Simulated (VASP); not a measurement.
# C in VASP: notebook

Runs on C. Level: PBE+D3(BJ). Tasks: single point.

All numbers are computed with VASP 6.6.1; they aren't measurements. Logs are shortened: lines on timing, memory, paths and dates and some standing lists are left out, and cuts for length are marked.

## 1. The cell of the first run

The cell holds a slab with vacuum, 2 atoms: a = 2.663 Å, b = 2.663 Å, c = 28.000 Å, α = 90.00°, β = 90.00°, γ = 120.00°.

## 2. Single point, PBE+D3(BJ)

Contents of INCAR:

```
SYSTEM = C
  ALGO = Normal
  DIPOL = 0.5 0.5 0.500
  EDIFF = 1E-6
  ENCUT = 520
  GGA = PE
  GGA_COMPAT = .False.
  IDIPOL = 3
  ISIF = 2
  ISMEAR = 0
  IVDW = 12
  LASPH = .True.
  LCHARG = .False.
  LDIPOL = .True.
  LREAL = .False.
  LWAVE = .False.
  NBANDS = 11
  NELM = 120
  NELMDL = -8
  PREC = Accurate
  SIGMA = 0.1
```

Contents of KPOINTS:

```
k-points
0
Gamma
  21 21 1
  0 0 0
```

Contents of POSCAR:

```
C
1.0
    2.6630000000      0.0000000000      0.0000000000
   -1.3315000000      2.3062256503      0.0000000000
    0.0000000000      0.0000000000     28.0000000000
C
2
Direct
    0.3333333333      0.6666666667      0.5000000000
    0.6666666667      0.3333333333      0.5000000000
```

Potentials or basis: VASP PAW PBE potentials, release 64 (C).

Started as:

```sh
cat potpaw_PBE.64/C/POTCAR > POTCAR
mpirun -np 1 vasp_std > vasp.out
```

OUTCAR:

```text
SYSTEM = C
   EDIFF = 1E-6
   ENCUT = 520
   GGA = PE
   ISIF = 2
   ISMEAR = 0
   IVDW = 12
   LASPH = .True.
   LREAL = .False.
   NELM = 120
   NELMDL = -8
   PREC = Accurate
 IVDW          = 12

 ion  position               nearest neighbor table
   1  0.333  0.667  0.500-   2 1.54   2 1.54   2 1.54
   2  0.667  0.333  0.500-   1 1.54   1 1.54   1 1.54

  LATTYP: Found a hexagonal cell.
 ALAT       =     2.6630000000
 C/A-ratio  =    10.5144573789

  Lattice vectors:

 A1 = (   2.6630000000,   0.0000000000,   0.0000000000)
 A2 = (  -1.3315000000,   2.3062256503,   0.0000000000)
 A3 = (   0.0000000000,   0.0000000000,  28.0000000000)

Analysis of symmetry for initial positions (statically):
=====================================================================
 Subroutine PRICEL returns:
 Original cell was already a primitive cell.

 Routine SETGRP: Setting up the symmetry group for a
 hexagonal supercell.

 Subroutine GETGRP returns: Found 24 space group operations
 (whereof 24 operations were pure point group operations)
 out of a pool of 24 trial point group operations.

The static configuration has the point symmetry D_6h.

Analysis of symmetry for dynamics (positions and initial velocities):
=====================================================================
 Subroutine PRICEL returns:
 Original cell was already a primitive cell.

 Routine SETGRP: Setting up the symmetry group for a
 hexagonal supercell.

 Subroutine GETGRP returns: Found 24 space group operations
 (whereof 24 operations were pure point group operations)
 out of a pool of 24 trial point group operations.

The dynamic configuration has the point symmetry D_6h.

 Subroutine INISYM returns: Found 24 space group operations
 (whereof 24 operations are pure point group operations),
 and found     1 'primitive' translations

----------------------------------------------------------------------------------------

                                     Primitive cell

  volume of cell :     171.9614

  direct lattice vectors                    reciprocal lattice vectors
     2.663000000  0.000000000  0.000000000     0.375516335  0.216804457  0.000000000
    -1.331500000  2.306225650  0.000000000     0.000000000  0.433608914  0.000000000
     0.000000000  0.000000000 28.000000000     0.000000000  0.000000000  0.035714286

  length of vectors
     2.663000000  2.663000000 28.000000000     0.433608914  0.433608914  0.035714286

  position of ions in fractional coordinates (direct lattice)
     0.333333333  0.666666667  0.500000000
     0.666666667  0.333333333  0.500000000

  ion indices of the primitive-cell ions
   primitive index   ion index
                 1           1
                 2           2

----------------------------------------------------------------------------------------

 KPOINTS: k-points

Automatic generation of k-mesh.
 Grid dimensions read from file:
 generate k-points for:   21   21    1

 Generating k-lattice:

  Cartesian coordinates                     Fractional coordinates (reciprocal lattice)
     0.017881730  0.010324022  0.000000000     0.047619048  0.000000000  0.000000000
     0.000000000  0.020648044  0.000000000     0.000000000  0.047619048  0.000000000
     0.000000000  0.000000000  0.035714286     0.000000000  0.000000000  1.000000000

  Length of vectors
     0.020648044  0.020648044  0.035714286

  Shift w.r.t. Gamma in fractional coordinates (k-lattice)
     0.000000000  0.000000000  0.000000000

 Subroutine IBZKPT returns following result:
 ===========================================

 Found     48 irreducible k-points:

 Following reciprocal coordinates:
            Coordinates               Weight
  0.000000  0.000000  0.000000      1.000000
  0.047619  0.000000  0.000000      6.000000
  0.095238  0.000000  0.000000      6.000000
  0.142857  0.000000  0.000000      6.000000
  0.190476  0.000000  0.000000      6.000000
  0.238095  0.000000  0.000000      6.000000
[... 16 lines left out ...]
  0.142857  0.095238  0.000000     12.000000
  0.190476  0.095238  0.000000     12.000000
 [... further k-points ...]
   k-points           NKPTS =     48   k-points in BZ     NKDIM =     48   number of bands    NBANDS=     11
   number of dos      NEDOS =    301   number of ions     NIONS =      2
   total plane-waves  NPLWV =  84000
   dimension x,y,z NGX =    20 NGY =   20 NGZ =  210
   dimension x,y,z NGXF=    40 NGYF=   40 NGZF=  420
   ions per type =               2
   NGX,Y,Z   is equivalent  to a cutoff of  12.49, 12.49, 12.47 a.u.
   NGXF,Y,Z  is equivalent  to a cutoff of  24.97, 24.97, 24.94 a.u.
 SYSTEM =  C
   PREC   = accura    normal or accurate (medium, high low for compatibility)
   ISTART =      0    job   : 0-new  1-cont  2-samecut
   ICHARG =      2    charge: 1-file 2-atom 10-const
   ISPIN  =      1    spin polarized calculation?
   LNONCOLLINEAR =      F non collinear calculations
   LSORBIT =      F    spin-orbit coupling
   LASPH  =      T    aspherical Exc in radial PAW
   ENCUT  =  520.0 eV  38.22 Ry    6.18 a.u.   4.95  4.95 52.06*2*pi/ulx,y,z
   NELM   =    120;   NELMIN=  2; NELMDL= -8     # of ELM steps
   EDIFF  = 0.1E-05   stopping-criterion for ELM
   LREAL  =      F    real-space projection
   EDIFFG = 0.1E-04   stopping-criterion for IOM
   NSW    =      0    number of steps for IOM
   IBRION =     -1    ionic relax: 0-MD 1-quasi-New 2-CG
   NFREE  =      0    steps in history (QN), initial steepest desc. (CG)
   ISIF   =      2    stress and relaxation
   ISYM   =      2    0-nonsym 1-usesym 2-fastsym
   POTIM  = 0.5000    time-step for ionic-motion
   TEBEG  =    0.0;   TEEND  =   0.0 temperature during run
   PSTRESS=    0.0 pullay stress
   NELECT =       8.0000    total number of electrons
   NUPDOWN=      -1.0000    fix difference up-down
   EMIN   =  10.00;   EMAX   =-10.00  energy-range for DOS
   EFERMI =   0.00;   METHOD = LEGACY
   ISMEAR =     0;   SIGMA  =   0.10  broadening in eV -4-tet -1-fermi 0-gaus
   EFERMI_NEDOS =   21; number of points for ismear=-14 and -15
   IALGO  =     38    algorithm
   IMIX   =      4    mixing-type and parameters
     AMIX     =   0.40;   BMIX     =  1.00
     AMIX_MAG =   1.60;   BMIX_MAG =  1.00
  volume/ion in A,a.u.               =      85.98       580.23
  Fermi-wavevector in a.u.,A,eV,Ry     =   0.588791  1.112654  4.716798  0.346675
  Thomas-Fermi vector in A             =   1.636193
   LORBIT       =      0    0 simple, 1 ext, 2 COOP (PROOUT), +10 PAW based schemes
   GGA     = PE    functional components
   LHFCALC =     F    Hartree Fock is set to
   AEXX    =    0.0000 exact exchange contribution
   IVDW    =    12    specifies the selected vdW correction
   LEPSILON=     F    determine dielectric tensor
   LRPA    =     F    only Hartree local field effects (RPA)
 non-spin polarized calculation
 Gauss-broadening in eV      SIGMA  =   0.10
  energy-cutoff  :      520.00
  volume of cell :      171.96
 maximum number of plane-waves:      4707
 NGX is ok and might be reduce to    20

 dipolmoment           0.000000      0.000000      0.000000 electrons x Angstroem

 number of electron       7.9999999 magnetization

 dipolmoment           0.000000      0.000000     -0.000000 electrons x Angstroem

 Free energy of the ion-electron system (eV)
  ---------------------------------------------------
  ext. energy  EPLUGINS =         0.00000000
  ---------------------------------------------------
  free energy    TOTEN  =       -17.75407432 eV

  energy without entropy =      -17.75356259  energy(sigma->0) =      -17.75381846

 E-fermi :  -3.8537     XC(G=0):  -1.5069

 val. band max:       -3.8537188227   @ k =   0.3333   0.3333   0.0000
 cond. band min:      -3.8537188180   @ k =   0.3333   0.3333   0.0000
 fundamental gap:      0.0000000047
 Fermi energy:        -3.8537188201

 k-point     1 :       0.0000    0.0000    0.0000
  band No.  band energies     occupation
      1     -21.5994      2.00000
      2     -10.0353      2.00000
      3      -6.9156      2.00000
      4      -6.9156      2.00000
      5       0.0535      0.00000
      6       0.7733      0.00000
      7       1.0264      0.00000
      8       1.4114      0.00000
      9       1.6671      0.00000
     10       2.4219      0.00000
     11       2.7803      0.00000

 k-point     2 :       0.0476    0.0000    0.0000
  band No.  band energies     occupation
      1     -21.5529      2.00000
      2      -9.9825      2.00000
      3      -7.1238      2.00000
      4      -7.0058      2.00000
      5       0.1161      0.00000
      6       0.8364      0.00000
      7       1.0905      0.00000
      8       1.4750      0.00000
      9       1.7309      0.00000
     10       2.4852      0.00000
     11       2.8438      0.00000

 k-point     3 :       0.0952    0.0000    0.0000
  band No.  band energies     occupation
      1     -21.4136      2.00000
      2      -9.8244      2.00000
      3      -7.7007      2.00000
      4      -7.2544      2.00000
      5       0.3037      0.00000
      6       1.0252      0.00000
      7       1.2827      0.00000
      8       1.6660      0.00000
      9       1.9223      0.00000
     10       2.6750      0.00000
     11       2.9896      0.00000
[... 267 lines left out ...]
 k-point    23 :       0.1429    0.0952    0.0000
  band No.  band energies     occupation
      1     -20.7219      2.00000
      2      -9.7398      2.00000
      3      -9.0466      2.00000
      4      -8.4246      2.00000
      5       1.2405      0.00000
      6       1.9662      0.00000
      7       2.2438      0.00000
      8       2.6188      0.00000
      9       2.8202      0.00000
     10       2.8788      0.00000
     11       3.3376      0.00000

 k-point    24 :       0.1905    0.0952    0.0000
  band No.  band energies     occupation
      1     -20.3113      2.00000
      2     -10.7154      2.00000
      3      -8.8975      2.00000
      4      -8.5914      2.00000
      5       1.8011      0.00000
      6       1.9519      0.00000
      7       2.5346      0.00000
      8       2.8203      0.00000
      9       3.0816      0.00000
     10       3.1920      0.00000
     11       3.4544      0.00000

 [... further k-points ...]

------------------------ aborting loop because EDIFF is reached ----------------------------------------

 vacuum level on the upper side and lower side of the slab       (xc-potential included)        -0.009        -0.009

 Edisp (eV)   -0.15889

 E8    (eV) :    -0.0500

  FORCE on cell =-STRESS in cart. coord.  units (eV):
  Direction    XX          YY          ZZ          XY          YZ          ZX
  --------------------------------------------------------------------------------------
  -------------------------------------------------------------------------------------
  Total      -8.75679    -8.75679    -0.00887     0.00000     0.00000    -0.00000
  in kB     -81.58765   -81.58765    -0.08260     0.00000     0.00000    -0.00000
  external pressure =      -54.42 kB  Pullay stress =        0.00 kB

 VOLUME and BASIS-vectors are now :
 -----------------------------------------------------------------------------
  energy-cutoff  :      520.00
  volume of cell :      171.96
      direct lattice vectors                 reciprocal lattice vectors
     2.663000000  0.000000000  0.000000000     0.375516335  0.216804457  0.000000000
    -1.331500000  2.306225650  0.000000000     0.000000000  0.433608914  0.000000000
     0.000000000  0.000000000 28.000000000     0.000000000  0.000000000  0.035714286

 POSITION                                       TOTAL-FORCE (eV/Angst)
 -----------------------------------------------------------------------------------
     -0.00000      1.53748     14.00000         0.000000     -0.000000      0.000000
      1.33150      0.76874     14.00000        -0.000000      0.000000      0.000000
 -----------------------------------------------------------------------------------
    total drift:                               -0.000000      0.000000     -0.000000

  FREE ENERGIE OF THE ION-ELECTRON SYSTEM (eV)
  ---------------------------------------------------
  free  energy   TOTEN  =       -17.9129673333 eV

  energy  without entropy=      -17.9124555968  energy(sigma->0) =      -17.91271147

 vacuum level on the upper side and lower side of the slab         0.977         0.977
```

Run time: 2.8 min. Hardware: 1 thread of Intel Xeon (Emerald Rapids), shared host; peak memory 0.3 GiB.

Results:

| Property | Result |
| --- | --- |
| Free energy | -17.9130 eV |
| Band gap on the k mesh | zero (filled and empty bands touch) |
| Dispersion energy per atom | -0.079 eV |

## 3. Single point, PBE+D3(BJ)

This run uses another cell than the first one.

Contents of INCAR:

```
SYSTEM = C
ALGO     = Normal         ! electronic algorithm
DIPOL    = 0.5 0.5 0.500
EDIFF    = 1E-6           ! SCF threshold, eV
ENCUT    = 520            ! plane-wave cutoff, eV
GGA      = PE             ! functional
GGA_COMPAT= .False.      
IDIPOL   = 3            
ISIF     = 2              ! what is computed and relaxed
ISMEAR   = 0              ! smearing method
IVDW     = 12             ! dispersion correction
LASPH    = .True.         ! aspherical terms in the spheres
LCHARG   = .True.         ! write CHGCAR
LDIPOL   = .True.       
LELF     = .True.         ! ELF
LREAL    = .False.        ! projectors in reciprocal space
LVACPOTAV= .True.       
LVHAR    = .True.       
LWAVE    = .False.        ! write WAVECAR
NBANDS   = 11             ! bands
NELM     = 120            ! most SCF steps
NELMDL   = -8           
PREC     = Accurate       ! precision mode
SIGMA    = 0.1            ! smearing width, eV
```

KPOINTS is that of step 2.

Contents of POSCAR:

```
C
1.0
    2.4090000000      0.0000000000      0.0000000000
   -1.2045000000      2.0862551977      0.0000000000
    0.0000000000      0.0000000000     28.0000000000
C
2
Direct
    0.3333333333      0.6666666667      0.5000000000
    0.6666666667      0.3333333333      0.5000000000
```

Potentials or basis: VASP PAW PBE potentials, release 64 (C).

Started as:

```sh
cat potpaw_PBE.64/C/POTCAR > POTCAR
mpirun -np 1 vasp_std > vasp.out
```

It took 2 min on 1 thread of Intel Xeon 8481C, shared host; peak memory 0.27 GiB.

Results (log left out):

| Quantity | Value |
| --- | --- |
| Free energy | -18.5443 eV |
| Band gap on the k mesh | zero (filled and empty bands touch) |
| Dispersion energy per atom | -0.088 eV |

Levels at points of the mesh, in eV from the Fermi level:
```tsv
k point	band 2	band 3	band 4	band 5	band 6	band 7
(0.00, 0.00, 0.00)	-8.10	-3.01	-3.01	3.04	3.82	4.05
```

## 4. Single point, PBE+D3(BJ)

This run uses another cell than the first one.

Contents of INCAR:

```
ALGO     = Normal         # electronic algorithm
DIPOL    = 0.5 0.5 0.500
EDIFF    = 1E-6           # SCF threshold, eV
ENCUT    = 520            # plane-wave cutoff, eV
GGA      = PE             # functional
GGA_COMPAT= F            
IDIPOL   = 3            
ISIF     = 2              # what is computed and relaxed
ISMEAR   = 0              # smearing method
IVDW     = 12             # dispersion correction
LASPH    = T              # aspherical terms in the spheres
LCHARG   = T              # write CHGCAR
LDIPOL   = T            
LELF     = T              # ELF
LREAL    = F              # projectors in reciprocal space
LVACPOTAV= T            
LVHAR    = T            
LWAVE    = F              # write WAVECAR
NBANDS   = 11             # bands
NELM     = 120            # most SCF steps
NELMDL   = -8           
PREC     = Accurate       # precision mode
SIGMA    = 0.1            # smearing width, eV
```

Contents of KPOINTS:

```
k-points
0
Gamma
  21 21 1
```

Contents of POSCAR:

```
C
1.0
    2.2830000000      0.0000000000      0.0000000000
   -1.1415000000      1.9771359968      0.0000000000
    0.0000000000      0.0000000000     28.0000000000
C
2
Direct
    0.3333333333      0.6666666667      0.5000000000
    0.6666666667      0.3333333333      0.5000000000
```

Potentials or basis: VASP PAW PBE potentials, release 64 (C).

Started as:

```sh
cat potpaw_PBE.64/C/POTCAR > POTCAR
mpirun -np 1 vasp_std > vasp.out
```

OUTCAR:

```text
EDIFF = 1E-6
   ENCUT = 520
   GGA = PE
   ISIF = 2
   ISMEAR = 0
   IVDW = 12
   LASPH = T
   LREAL = F
   NELM = 120
   NELMDL = -8
   PREC = Accurate
 IVDW          = 12

 ion  position               nearest neighbor table
   1  0.333  0.667  0.500-   2 1.32   2 1.32   2 1.32
   2  0.667  0.333  0.500-   1 1.32   1 1.32   1 1.32

  LATTYP: Found a hexagonal cell.
 ALAT       =     2.2830000000
 C/A-ratio  =    12.2645641700

  Lattice vectors:

 A1 = (   2.2830000000,   0.0000000000,   0.0000000000)
[... 526 lines left out ...]

 Edisp (eV)   -0.16093

 E8    (eV) :    -0.0503

  FORCE on cell =-STRESS in cart. coord.  units (eV):
  Direction    XX          YY          ZZ          XY          YZ          ZX
  --------------------------------------------------------------------------------------
  -------------------------------------------------------------------------------------
  Total      12.63548    12.63548    -0.01564     0.00000    -0.00000     0.00000
  in kB     160.17767   160.17767    -0.19828     0.00000    -0.00000     0.00000
  external pressure =      106.72 kB  Pullay stress =        0.00 kB

 VOLUME and BASIS-vectors are now :
 -----------------------------------------------------------------------------
  energy-cutoff  :      520.00
  volume of cell :      126.39
      direct lattice vectors                 reciprocal lattice vectors
     2.283000000  0.000000000  0.000000000     0.438020149  0.252891051  0.000000000
    -1.141500000  1.977135997  0.000000000     0.000000000  0.505782102  0.000000000
     0.000000000  0.000000000 28.000000000     0.000000000  0.000000000  0.035714286

 POSITION                                       TOTAL-FORCE (eV/Angst)
 -----------------------------------------------------------------------------------
     -0.00000      1.31809     14.00000         0.000000     -0.000000      0.000000
      1.14150      0.65905     14.00000        -0.000000      0.000000     -0.000000
 -----------------------------------------------------------------------------------
    total drift:                                0.000000      0.000000      0.000000

  FREE ENERGIE OF THE ION-ELECTRON SYSTEM (eV)
  ---------------------------------------------------
  free  energy   TOTEN  =       -17.6800740629 eV

  energy  without entropy=      -17.6795623263  energy(sigma->0) =      -17.67981819

 vacuum level on the upper side and lower side of the slab         1.160         1.160
```

OSZICAR:

```text
N       E                     dE             d eps       ncg     rms          rms(c)
DAV:   1     0.559067588268E+02    0.55907E+02   -0.35344E+03  1176   0.520E+02
DAV:   2    -0.154205655182E+02   -0.71327E+02   -0.61088E+02  1523   0.115E+02
DAV:   3    -0.199192368156E+02   -0.44987E+01   -0.44880E+01  1566   0.374E+01
[... 15 lines left out ...]
DAV:  19    -0.175191166916E+02   -0.11016E-04   -0.27459E-07  1378   0.318E-03    0.209E-03
DAV:  20    -0.175191380428E+02   -0.21351E-04   -0.37210E-07  1186   0.216E-03    0.962E-04
DAV:  21    -0.175191448346E+02   -0.67918E-05   -0.41317E-08  1265   0.820E-04    0.631E-04
DAV:  22    -0.175191478539E+02   -0.30193E-05   -0.27061E-08  1151   0.632E-04    0.212E-04
DAV:  23    -0.175191488378E+02   -0.98393E-06   -0.51902E-09  1218   0.285E-04
   1 F= -.17680074E+02 E0= -.17679818E+02  d E =-.511737E-03
```

Run time: 99 s. Hardware: 1 thread of Intel Xeon 8481C, shared host; peak memory 0.26 GiB.

What came out:

```
Free energy                : -17.6801 eV
Band gap on the k mesh     : zero (filled and empty bands touch)
Dispersion energy per atom : -0.080 eV
```

## 5. Summary

| cell | gap on the mesh (eV) |
| --- | --- |
| a = 2.663, b = 2.663, c = 28.000 Å, angles 90.0, 90.0, 120.0°, 2 atoms | none |
| a = 2.409, b = 2.409, c = 28.000 Å, angles 90.0, 90.0, 120.0°, 2 atoms | none |
| a = 2.283, b = 2.283, c = 28.000 Å, angles 90.0, 90.0, 120.0°, 2 atoms | none |

Alike in all rows: task single point; level PBE+D3(BJ); potentials or basis VASP PAW PBE potentials, release 64 (C); no spin polarisation; k mesh 21 × 21 × 1; cutoff (eV) 520; smearing gaussian 0.1 eV.

Absolute energies hang on the potentials; compare differences alone.
